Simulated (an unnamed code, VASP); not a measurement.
**Si in VASP and in the unnamed code**

```xyz
2
Lattice="-2.4064 2.4086 1.3245 2.4064 -2.4086 1.3245 2.4064 2.4086 -1.3245" Properties=species:S:1:pos:R:3 pbc="T T T"
Si    0.0000    1.2043    0.9953
Si    2.4064    1.2043    0.3292
```

Change from the starting cell: the structure that the rattled cell fell into.

Alike in both runs: functional PBE; k mesh 24 × 24 × 24; occupations gaussian, width 0.1 eV; no spin polarisation.

The unnamed code relaxed the structure, and its values are those at the end. VASP's run is a single point on that final structure, the one shown.

```csv
,VASP,unnamed code
version,VASP 6.6.1,unnamed code
potentials or method,"VASP PAW PBE potentials, release 64 (Si)","scalar-relativistic, plane waves, PAW"
plane-wave cutoff (eV),520,420
valence electrons in the cell,8,8
```

```tsv
	VASP	unnamed code	unnamed code less VASP
gap on the k mesh at the Fermi level (eV)	none	none	-
pressure (GPa)	-0.1	0.0	+0.06
```

A gap of «none» marks a metal or a gap that the smearing closes. With one functional, cell and mesh, what is left measures potentials, basis and numerics.

Cost of the runs:

- unnamed code: 234 s of wall time on 1 thread of an Arm Neoverse V2, started by `dft run input.yaml --threads 1 --pin off --max-ram 2560MiB --backend cpu --events-out ev --progress --plain --runs-dir out`.

Each time is that of a single run on a host shared with other jobs, which can slow it. The unnamed code's time covers its whole relaxation, of 8 steps. The unnamed code was a development build. These times show the scale of the cost.
